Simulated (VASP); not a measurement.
# BeS (P1) in VASP: notebook

The runs below take BeS through single point, with PBE.

All numbers are computed with VASP 6.6.1; they aren't measurements. Logs are shortened: lines on timing, memory, paths and dates and some standing lists are left out, and cuts for length are marked.

**1. The cell of the first run**

The typed cell holds 2 atoms: a = 3.408 Å, b = 3.408 Å, c = 3.408 Å, α = 60.00°, β = 60.00°, γ = 60.00°.

**2. Single point, PBE**

Contents of INCAR:

```
PREC = Accurate
ENCUT = 600
EDIFF = 1E-6
ISMEAR = 0
SIGMA = 0.01
LREAL = F
LASPH = T
NELM = 120
ALGO = Normal
ISIF = 2
LWAVE = F
LCHARG = T
GGA = PE
LELF = T
LVHAR = T
NBANDS = 11
GGA_COMPAT = F
```

Contents of KPOINTS:

```
Automatic mesh
0
Gamma
  2 2 2
```

Contents of POSCAR:

```
BeS
1.0
    0.0000000000      2.4100000000      2.4100000000
    2.4100000000      0.0000000000      2.4100000000
    2.4100000000      2.4100000000      0.0000000000
Be S
1 1
Direct
    0.0000000000      0.0000000000      0.0000000000
    0.2445238200      0.2020671100      0.2514428100
```

Potentials or basis: VASP PAW PBE potentials, release 64 (Be, S).

On the command line:

```bash
$ cat potpaw_PBE.64/Be/POTCAR potpaw_PBE.64/S/POTCAR > POTCAR
$ mpirun -np 1 vasp_std > vasp.out
```

OUTCAR:

```text
PREC = Accurate
   ENCUT = 600
   EDIFF = 1E-6
   ISMEAR = 0
   LREAL = F
   LASPH = T
   NELM = 120
   ISIF = 2
   GGA = PE

 ion  position               nearest neighbor table
   1  0.000  0.000  0.000-   2 1.94   2 2.09   2 2.11   2 2.22
   2  0.245  0.202  0.251-   1 1.94   1 2.09   1 2.11   1 2.22

  LATTYP: Found a face centered cubic cell.
 ALAT       =     4.8200000000

  Lattice vectors:

 A1 = (   0.0000000000,   2.4100000000,   2.4100000000)
 A2 = (   2.4100000000,   0.0000000000,   2.4100000000)
 A3 = (   2.4100000000,   2.4100000000,   0.0000000000)

Analysis of symmetry for initial positions (statically):
=====================================================================
 Subroutine PRICEL returns:
 Original cell was already a primitive cell.

 Routine SETGRP: Setting up the symmetry group for a
 face centered cubic supercell.

 Subroutine GETGRP returns: Found  1 space group operations
 (whereof  1 operations were pure point group operations)
 out of a pool of 48 trial point group operations.

The static configuration has the point symmetry C_1 .

Analysis of symmetry for dynamics (positions and initial velocities):
=====================================================================
 Subroutine PRICEL returns:
 Original cell was already a primitive cell.

 Routine SETGRP: Setting up the symmetry group for a
 face centered cubic supercell.

 Subroutine GETGRP returns: Found  1 space group operations
 (whereof  1 operations were pure point group operations)
 out of a pool of 48 trial point group operations.

The dynamic configuration has the point symmetry C_1 .

 Subroutine INISYM returns: Found  1 space group operations
 (whereof  1 operations are pure point group operations),
 and found     1 'primitive' translations

----------------------------------------------------------------------------------------

                                     Primitive cell

  volume of cell :      27.9950

  direct lattice vectors                    reciprocal lattice vectors
     0.000000000  2.410000000  2.410000000    -0.207468880  0.207468880  0.207468880
     2.410000000  0.000000000  2.410000000     0.207468880 -0.207468880  0.207468880
     2.410000000  2.410000000  0.000000000     0.207468880  0.207468880 -0.207468880

  length of vectors
     3.408254685  3.408254685  3.408254685     0.359346641  0.359346641  0.359346641

  position of ions in fractional coordinates (direct lattice)
     0.000000000  0.000000000  0.000000000
     0.244523820  0.202067110  0.251442810

  ion indices of the primitive-cell ions
   primitive index   ion index
                 1           1
                 2           2

----------------------------------------------------------------------------------------

 KPOINTS: Automatic mesh

Automatic generation of k-mesh.
 Grid dimensions read from file:
 generate k-points for:    2    2    2

 Generating k-lattice:

  Cartesian coordinates                     Fractional coordinates (reciprocal lattice)
    -0.103734440  0.103734440  0.103734440     0.500000000  0.000000000  0.000000000
     0.103734440 -0.103734440  0.103734440     0.000000000  0.500000000  0.000000000
     0.103734440  0.103734440 -0.103734440     0.000000000  0.000000000  0.500000000

  Length of vectors
     0.179673320  0.179673320  0.179673320

  Shift w.r.t. Gamma in fractional coordinates (k-lattice)
     0.000000000  0.000000000  0.000000000

 Subroutine IBZKPT returns following result:
 ===========================================

 Found      8 irreducible k-points:

 Following reciprocal coordinates:
            Coordinates               Weight
  0.000000  0.000000  0.000000      1.000000
  0.500000  0.000000  0.000000      1.000000
  0.000000  0.500000  0.000000      1.000000
  0.000000  0.000000  0.500000      1.000000
  0.500000  0.500000  0.500000      1.000000
  0.500000  0.500000  0.000000      1.000000
  0.000000  0.500000  0.500000      1.000000
  0.500000  0.000000  0.500000      1.000000
   k-points           NKPTS =      8   k-points in BZ     NKDIM =      8   number of bands    NBANDS=     11
   number of dos      NEDOS =    301   number of ions     NIONS =      2
   total plane-waves  NPLWV =  21952
   dimension x,y,z NGX =    28 NGY =   28 NGZ =   28
   dimension x,y,z NGXF=    56 NGYF=   56 NGZF=   56
   ions per type =               1   1
   NGX,Y,Z   is equivalent  to a cutoff of  13.66, 13.66, 13.66 a.u.
   NGXF,Y,Z  is equivalent  to a cutoff of  27.32, 27.32, 27.32 a.u.
 SYSTEM =  unknown system
   PREC   = accura    normal or accurate (medium, high low for compatibility)
   ISTART =      0    job   : 0-new  1-cont  2-samecut
   ICHARG =      2    charge: 1-file 2-atom 10-const
   ISPIN  =      1    spin polarized calculation?
   LNONCOLLINEAR =      F non collinear calculations
   LSORBIT =      F    spin-orbit coupling
   LASPH  =      T    aspherical Exc in radial PAW
   ENCUT  =  600.0 eV  44.10 Ry    6.64 a.u.   6.81  6.81  6.81*2*pi/ulx,y,z
   NELM   =    120;   NELMIN=  2; NELMDL= -5     # of ELM steps
   EDIFF  = 0.1E-05   stopping-criterion for ELM
   LREAL  =      F    real-space projection
   EDIFFG = 0.1E-04   stopping-criterion for IOM
   NSW    =      0    number of steps for IOM
   IBRION =     -1    ionic relax: 0-MD 1-quasi-New 2-CG
   NFREE  =      0    steps in history (QN), initial steepest desc. (CG)
   ISIF   =      2    stress and relaxation
   ISYM   =      2    0-nonsym 1-usesym 2-fastsym
   POTIM  = 0.5000    time-step for ionic-motion
   TEBEG  =    0.0;   TEEND  =   0.0 temperature during run
   PSTRESS=    0.0 pullay stress
   NELECT =       8.0000    total number of electrons
   NUPDOWN=      -1.0000    fix difference up-down
   EMIN   =  10.00;   EMAX   =-10.00  energy-range for DOS
   EFERMI =   0.00;   METHOD = LEGACY
   ISMEAR =     0;   SIGMA  =   0.01  broadening in eV -4-tet -1-fermi 0-gaus
   EFERMI_NEDOS =   21; number of points for ismear=-14 and -15
   IALGO  =     38    algorithm
   IMIX   =      4    mixing-type and parameters
     AMIX     =   0.40;   BMIX     =  1.00
     AMIX_MAG =   1.60;   BMIX_MAG =  1.00
  volume/ion in A,a.u.               =      14.00        94.46
  Fermi-wavevector in a.u.,A,eV,Ry     =   1.078312  2.037714 15.820267  1.162757
  Thomas-Fermi vector in A             =   2.214247
   LORBIT       =      0    0 simple, 1 ext, 2 COOP (PROOUT), +10 PAW based schemes
   GGA     = PE    functional components
   LHFCALC =     F    Hartree Fock is set to
   AEXX    =    0.0000 exact exchange contribution
   IVDW    =     0    specifies the selected vdW correction
   LEPSILON=     F    determine dielectric tensor
   LRPA    =     F    only Hartree local field effects (RPA)
 non-spin polarized calculation
 Gauss-broadening in eV      SIGMA  =   0.01
  energy-cutoff  :      600.00
  volume of cell :       28.00
 maximum number of plane-waves:       941
 NGX is ok and might be reduce to    28
   NGX = 13   NGY = 13   NGZ = 13

 number of electron       8.0000000 magnetization

 Free energy of the ion-electron system (eV)
  ---------------------------------------------------
  ext. energy  EPLUGINS =         0.00000000
  ---------------------------------------------------
  free energy    TOTEN  =        -8.30591666 eV

  energy without entropy =       -8.30591666  energy(sigma->0) =       -8.30591666

 E-fermi :   5.2449     XC(G=0):  -9.6522

 val. band max:        5.2010835790   @ k =   0.0000   0.0000   0.0000
 cond. band min:       7.5064550707   @ k =   0.5000   0.0000   0.5000
 fundamental gap:      2.3053714917
 Fermi energy:         5.2448902419

 k-point     1 :       0.0000    0.0000    0.0000
  band No.  band energies     occupation
      1      -9.1426      2.00000
      2       4.0241      2.00000
      3       4.7843      2.00000
      4       5.2011      2.00000
      5      10.0398      0.00000
      6      10.0469      0.00000
      7      10.4487      0.00000
      8      10.8153      0.00000
      9      17.3856      0.00000
     10      17.4274      0.00000
     11      19.2377      0.00000

 k-point     2 :       0.5000    0.0000    0.0000
  band No.  band energies     occupation
      1      -7.4430      2.00000
      2      -1.3056      2.00000
      3       3.0944      2.00000
      4       4.1295      2.00000
      5       9.9106      0.00000
      6      10.4069      0.00000
      7      11.8600      0.00000
      8      15.7868      0.00000
      9      18.9529      0.00000
     10      19.9728      0.00000
     11      20.0816      0.00000

 k-point     3 :       0.0000    0.5000    0.0000
  band No.  band energies     occupation
      1      -7.4360      2.00000
      2      -1.1562      2.00000
      3       3.1360      2.00000
      4       3.8514      2.00000
      5      10.0520      0.00000
      6      10.3069      0.00000
      7      11.3380      0.00000
      8      15.5348      0.00000
      9      19.3043      0.00000
     10      20.0156      0.00000
     11      20.7128      0.00000

 k-point     4 :       0.0000    0.0000    0.5000
  band No.  band energies     occupation
      1      -7.4447      2.00000
      2      -1.3313      2.00000
      3       3.1259      2.00000
      4       4.1359      2.00000
      5       9.9270      0.00000
      6      10.4121      0.00000
      7      11.9128      0.00000
      8      15.8343      0.00000
      9      18.9202      0.00000
     10      19.8921      0.00000
     11      20.0433      0.00000

 k-point     5 :       0.5000    0.5000    0.5000
  band No.  band energies     occupation
      1      -7.4549      2.00000
      2      -1.5186      2.00000
      3       3.4873      2.00000
      4       3.9754      2.00000
      5      10.1162      0.00000
      6      11.0199      0.00000
      7      11.7817      0.00000
      8      16.2119      0.00000
      9      18.7315      0.00000
     10      19.2081      0.00000
     11      19.8307      0.00000

 k-point     6 :       0.5000    0.5000    0.0000
  band No.  band energies     occupation
      1      -6.8651      2.00000
      2      -0.5316      2.00000
      3       1.6909      2.00000
      4       2.1579      2.00000
      5       7.5473      0.00000
      6       9.3960      0.00000
      7      17.4168      0.00000
      8      17.7143      0.00000
      9      20.0152      0.00000
     10      20.9222      0.00000
     11      21.5453      0.00000

 k-point     7 :       0.0000    0.5000    0.5000
  band No.  band energies     occupation
      1      -6.8688      2.00000
      2      -0.5392      2.00000
      3       1.7380      2.00000
      4       2.1394      2.00000
      5       7.5383      0.00000
      6       9.3739      0.00000
      7      17.4542      0.00000
      8      17.7092      0.00000
      9      20.0872      0.00000
     10      20.8974      0.00000
     11      21.4602      0.00000

 k-point     8 :       0.5000    0.0000    0.5000
  band No.  band energies     occupation
      1      -6.8799      2.00000
      2      -0.5617      2.00000
      3       1.9483      2.00000
      4       2.0155      2.00000
      5       7.5065      0.00000
      6       9.3154      0.00000
      7      17.5526      0.00000
      8      17.7081      0.00000
      9      20.3761      0.00000
     10      20.8914      0.00000
     11      21.0530      0.00000

------------------------ aborting loop because EDIFF is reached ----------------------------------------

  FORCE on cell =-STRESS in cart. coord.  units (eV):
  Direction    XX          YY          ZZ          XY          YZ          ZX
  --------------------------------------------------------------------------------------
  -------------------------------------------------------------------------------------
  Total        2.9480768      3.0207229      2.9279980      0.5706666      0.5068888      0.4046405
  in kB      168.7206537    172.8782447    167.5715313     32.6596815     29.0096299     23.1578777
  external PRESSURE =     169.7234765 kB  Pullay stress =       0.0000000 kB

 VOLUME and BASIS-vectors are now :
 -----------------------------------------------------------------------------
  energy-cutoff  :      600.00
  volume of cell :       28.00
      direct lattice vectors                 reciprocal lattice vectors
     0.000000000  2.410000000  2.410000000    -0.207468880  0.207468880  0.207468880
     2.410000000  0.000000000  2.410000000     0.207468880 -0.207468880  0.207468880
     2.410000000  2.410000000  0.000000000     0.207468880  0.207468880 -0.207468880

 POSITION                                       TOTAL-FORCE (eV/Angst)
 -----------------------------------------------------------------------------------
      0.00000      0.00000      0.00000        -1.055288     -0.585706     -1.188077
      1.09296      1.19528      1.07628         1.055288      0.585706      1.188077
 -----------------------------------------------------------------------------------
    total drift:                               -0.000024      0.000007     -0.000011

  FREE ENERGIE OF THE ION-ELECTRON SYSTEM (eV)
  ---------------------------------------------------
  free  energy   TOTEN  =        -8.3059166618 eV

  energy  without entropy=       -8.3059166618  energy(sigma->0) =       -8.30591666
```

Run time: 14 s. Hardware: 1 thread of AMD EPYC 7R13, shared host; peak memory 0.11 GiB.

What came out:

- Free energy: -8.3059 eV
- Pressure: 17.0 GPa
- Largest force: 1.694 eV/Å
- Band gap on the k mesh: 2.31 eV, indirect (least direct gap 4.84 eV)

Forces on the atoms (eV/Å):
```
Be  -1.055 -0.586 -1.188
S    1.055  0.586  1.188
```

Stress tensor (GPa, compression positive):
```
16.87  3.27  2.32
 3.27 17.29  2.90
 2.32  2.90 16.76
```

Caveat: the k points lie up to 1.13 Å⁻¹ apart; forces of over 1 eV/Å act on the atoms, so gaps and moduli don't describe the material at rest. A k mesh can miss the band edges.

**3. Single point, PBE**

Contents of INCAR:

```
SYSTEM = BeS
PREC = Accurate
ENCUT = 600
EDIFF = 1E-6
ISMEAR = 0
SIGMA = 0.01
LREAL = .FALSE.
LASPH = .TRUE.
NELM = 120
ALGO = Normal
ISIF = 2
LWAVE = .FALSE.
LCHARG = .TRUE.
GGA = PE
LELF = .TRUE.
LVHAR = .TRUE.
NBANDS = 11
GGA_COMPAT = .FALSE.
```

Contents of KPOINTS:

```
regular mesh
0
G
  2 2 2
  0 0 0
```

POSCAR is that of step 2.

Potentials or basis: VASP PAW PBE potentials, release 64 (Be, S).

On the command line:

```bash
$ cat potpaw_PBE.64/Be/POTCAR potpaw_PBE.64/S/POTCAR > POTCAR
$ mpirun -np 1 vasp_std > vasp.out
```

It used 6.1 s of CPU time on 1 thread of AMD EPYC 7R13 Processor (Zen 3) (shared host).

The run converged. Its results:

* Free energy: -8.3059 eV
* Pressure: 17.0 GPa
* Largest force: 1.694 eV/Å
* Band gap on the k mesh: 2.31 eV, indirect (least direct gap 4.84 eV)

Forces on the atoms (eV/Å):
```
Be  -1.055 -0.586 -1.188
S    1.055  0.586  1.188
```

Stress tensor (GPa, compression positive):
```
16.87  3.27  2.32
 3.27 17.29  2.90
 2.32  2.90 16.76
```

Levels at points of the mesh, in eV from the valence-band top:
```
           k point  band 2  band 3  band 4  band 5  band 6  band 7
(0.00, 0.00, 0.00)   -1.18   -0.42    0.00    4.84    4.85    5.25
(0.50, 0.00, 0.00)   -6.51   -2.11   -1.07    4.71    5.21    6.66
(0.00, 0.50, 0.00)   -6.36   -2.07   -1.35    4.85    5.11    6.14
(0.00, 0.00, 0.50)   -6.53   -2.08   -1.07    4.73    5.21    6.71
(0.50, 0.50, 0.50)   -6.72   -1.71   -1.23    4.92    5.82    6.58
(0.50, 0.50, 0.00)   -5.73   -3.51   -3.04    2.35    4.19   12.22
(0.00, 0.50, 0.50)   -5.74   -3.46   -3.06    2.34    4.17   12.25
(0.50, 0.00, 0.50)   -5.76   -3.25   -3.19    2.31    4.11   12.35
```

Caveat: the k points lie up to 1.13 Å⁻¹ apart; forces of over 1 eV/Å act on the atoms, so gaps and moduli don't describe the material at rest. A k mesh can miss the band edges.
